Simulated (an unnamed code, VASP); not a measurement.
# Br in VASP and in the unnamed code

Contents of INCAR:

```
PREC     = Accurate       # precision mode
ENCUT    = 520            # plane-wave cutoff, eV
EDIFF    = 1E-6           # SCF threshold, eV
ISMEAR   = -1             # smearing method
SIGMA    = 0.05           # smearing width, eV
LREAL    = F              # projectors in reciprocal space
LASPH    = T              # aspherical terms in the spheres
NELM     = 60             # most SCF steps
ALGO     = Normal         # electronic algorithm
ISIF     = 2              # what is computed and relaxed
LWAVE    = F              # write WAVECAR
LCHARG   = F              # write CHGCAR
GGA      = RE             # functional
NBANDS   = 22             # bands
```

The input KPOINTS:

```
Automatic mesh
0
Gamma
  7 7 4
```

The input POSCAR:

```
Br
1.0
    5.4889516193     -2.4491759047      0.0000000000
    5.4889516193      2.4491759047      0.0000000000
    0.0000000000      0.0000000000      9.3155286441
Br
4
Direct
    0.8766682431      0.1233317569      0.1143950239
    0.6233317569      0.3766682431      0.6143950239
    0.1233317569      0.8766682431      0.8856049761
    0.3766682431      0.6233317569      0.3856049761
```

Input for the unnamed code:

```yaml
crystal:
  lattice:
    - [5.4889516193, -2.4491759047, 0.0]
    - [5.4889516193, 2.4491759047, 0.0]
    - [0.0, 0.0, 9.3155286441]
  atoms:
    - { symbol: Br, position: [0.8766682431, 0.1233317569, 0.1143950239] }
    - { symbol: Br, position: [0.6233317569, 0.3766682431, 0.6143950239] }
    - { symbol: Br, position: [0.1233317569, 0.8766682431, 0.8856049761] }
    - { symbol: Br, position: [0.3766682431, 0.6233317569, 0.3856049761] }
hamiltonian:
  xc: revpbe
  pseudopotentials:
    kind: paw
    paw:
      Br: "pseudopotentials/Br.paw"
basis:
  ecutwfc: 420
  fft_grid_basis: typed
kpoints:
  mp_grid: { grid: [7, 7, 4], shift: [0, 0, 0] }
magnetization:
  spin_polarized: false
scf:
  occupations: { method: fermi_dirac, width: 0.05 }
output:
  stress: true
```

Alike in both runs: task single point; functional revPBE; k mesh 7 × 7 × 4; occupations fermi-dirac, width 0.05 eV; no spin polarisation.

|  | VASP | unnamed code |
| --- | --- | --- |
| version | VASP 6.6.1 | unnamed code |
| potentials or method | VASP PAW PBE potentials, release 64 (Br) | plane waves (420 eV) with PAW, scalar-relativistic |
| plane-wave cutoff (eV) | 520 | 420 |
| valence electrons in the cell | 28 | 28 |

|  | VASP | unnamed code | unnamed code less VASP |
| --- | --- | --- | --- |
| pressure (GPa) | -1.2 | -1.2 | 0.00 |
| traceless stress, the component that is largest in VASP (GPa) | -1.38 | -1.38 | -0.002 |

VASP's potentials were made for PBE, not for revPBE. With one functional, cell and mesh, what is left measures potentials, basis and numerics.
